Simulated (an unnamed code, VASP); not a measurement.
# HgTe in VASP and in the unnamed code

```
Hg Te
1.0
     4.72575    0.00000    0.00000
    -2.36288    4.09262    0.00000
     0.00000    0.00000   10.41561
Hg Te
3 3
Direct
  0.31868 0.31868 0.00000
  0.00000 0.68132 0.66667
  0.68132 0.00000 0.33333
  0.48660 0.48660 0.50000
  0.00000 0.51340 0.16667
  0.51340 0.00000 0.83333
```

Alike in both runs: functional PBE; k mesh 6 × 6 × 4; occupations gaussian, width 0.02 eV; no spin polarisation.

The unnamed code relaxed the structure, and its values are those at the end. VASP's run is a single point on that final structure, the one shown.

|  | VASP | unnamed code |
| --- | --- | --- |
| version | VASP 6.6.1 | unnamed code |
| potentials or method | VASP PAW PBE potentials, release 64 (Hg, Te), cutoff 520 eV | scalar-relativistic, plane waves, PAW |
| valence electrons in the cell | 54 | 108 |

|  | VASP | unnamed code | unnamed code less VASP |
| --- | --- | --- | --- |
| gap on the k mesh at the Fermi level (eV) | 0.58 | 0.60 | +0.014 |
| least direct gap on the mesh (eV) | 0.72 | 0.74 | +0.017 |
| pressure (GPa) | 0.1 | 0.0 | -0.11 |
| rms of the force components (eV/Å) | 0.012 | 0.002 | -0.0094 |

The functional is the same, so the differences come from potentials, cutoffs and numerics. VASP's potentials hold 54 valence electrons a cell and the unnamed code's 108, so a difference there can come from the potentials and not from the codes.

Spin-orbit coupling is off throughout.

Run times:

- unnamed code: 136 s of wall time on 1 thread of a virtual AMD Turin (Zen 5), started by `dft run input.yaml --threads 1 --pin off --max-ram 2560MiB --backend cpu --events-out ev --progress --plain --runs-dir out`.

Each time is that of a single run on a host shared with other jobs, which can slow it. The unnamed code's time covers its whole relaxation, of 5 steps. The unnamed code was a development build.
